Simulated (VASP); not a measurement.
# Ir: single point with PBE

Crystal: Ir.

```
Ir
1.0
     1.99339    1.99339    0.00000
    -1.92870    1.92870    0.00000
     0.00000    0.00000    3.83072
Ir
2
Direct
  0.00000 0.00000 0.00000
  0.50000 0.50000 0.50000
```

This cell differs from its parent crystal: uniaxial strain along a: +3.0 %, then relaxed in part.

```
Program                : VASP 6.6.1
Task                   : single point
Functional             : PBE
Potentials or basis    : VASP PAW PBE potentials, release 64 (Ir)
Cutoff                 : 520 eV
k mesh                 : 18 × 18 × 14
Occupations            : gaussian, width 0.1 eV
Spin                   : no spin polarisation
Dipole correction      : no
Further INCAR settings : ALGO = Fast; EDIFF = 1e-06; NBANDS = 16
```

```yaml
Pressure: -4.3 GPa
Band_gap_on_the_k_mesh: zero (bands 9 and 10 overlap by 3.20 eV)
```

Stress tensor (GPa, compression positive):
```
-6.69 -7.16  0.00
-7.16 -6.69  0.00
 0.00  0.00  0.46
```

Levels at points of the mesh, in eV from the Fermi level:
```
           k point  band 7  band 8  band 9  band 10  band 11  band 12
(0.00, 0.00, 0.00)   -1.30   -0.92    0.79     1.38     1.41     2.05
(0.50, 0.00, 0.00)   -2.08   -2.08   -1.23    -1.23     2.17     2.17
(0.00, 0.50, 0.00)   -2.57   -2.57   -1.45    -1.45     2.90     2.90
(0.50, 0.50, 0.00)    1.28    1.28    1.49     1.49     1.57     1.57
(0.00, 0.00, 0.50)   -2.00   -2.00   -1.67    -1.67    -0.33    -0.33
(0.50, 0.00, 0.50)   -0.79   -0.79    0.56     0.56     0.99     0.99
(0.00, 0.50, 0.50)   -0.48   -0.48    0.85     0.85     0.93     0.93
(0.50, 0.50, 0.50)   -1.60   -1.60    1.22     1.22     7.63     7.63
```

Wall time 4.4 min on 1 thread of Intel(R) Xeon(R) Platinum 8259CL CPU @ 2.50GHz (Skylake/Cascade Lake) (shared host), peak memory 0.41 GiB.

Caveat: the cell differs from its parent crystal (uniaxial strain along a: +3.0 %, then relaxed in part); the stress differs along the axes, from -7 to 0 GPa; spin-orbit coupling is left out, which moves the levels of the heavy elements.
